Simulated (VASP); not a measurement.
Set up this calculation in VASP 6.6.1, as the native input.

- Task: single point
- Functional: LDA
- Potentials or basis: VASP PAW LDA potentials, release 64 (Bi_d)
- Cutoff: 520 eV
- k mesh: 9 × 9 × 1
- Occupations: gaussian, width 0.02 eV
- Spin: no spin polarisation
- Dipole correction: yes
- Further INCAR settings: ALGO = Normal; EDIFF = 1e-07; NBANDS = 22

The structure of Bi lies in POSCAR:

```
Bi
1.0
    4.1480000000      0.0000000000      0.0000000000
   -2.0740000000      3.5922733749      0.0000000000
    0.0000000000      0.0000000000     28.0000000000
Bi
2
Direct
    0.3333333333      0.6666666667      0.5065714286
    0.6666666667      0.3333333333      0.4934285714
```

One way to write it, as run:

INCAR

```
  ALGO = Normal
  DIPOL = 0.5 0.5 0.500
  EDIFF = 1E-7
  ENCUT = 520
  IDIPOL = 3
  ISIF = 2
  ISMEAR = 0
  LASPH = T
  LCHARG = T
  LDIPOL = T
  LELF = T
  LREAL = F
  LVACPOTAV = T
  LVHAR = T
  LWAVE = F
  NBANDS = 22
  NELM = 80
  PREC = Accurate
  SIGMA = 0.02
```

KPOINTS

```
k-points
0
Gamma
  9 9 1
```

Potentials or basis: VASP PAW LDA potentials, release 64 (Bi_d).

Launch:

```bash
$ cat potpaw_LDA.64/Bi_d/POTCAR > POTCAR
$ mpirun -np 1 vasp_std > vasp.out
```

Results of the run:

- Largest force: 4.008 eV/Å
- Band gap on the k mesh: zero (bands 15 and 16 overlap by 0.55 eV)
- Work function of the upper face: 3.81 eV
- Work function of the lower face: 3.81 eV

Caveat: spin-orbit coupling is left out, which moves the levels of the heavy elements.

Wall time 4.1 min on 1 thread of Intel(R) Xeon(R) Platinum 8259CL CPU @ 2.50GHz (Skylake/Cascade Lake), with other jobs on the host, peak memory 0.4 GiB.
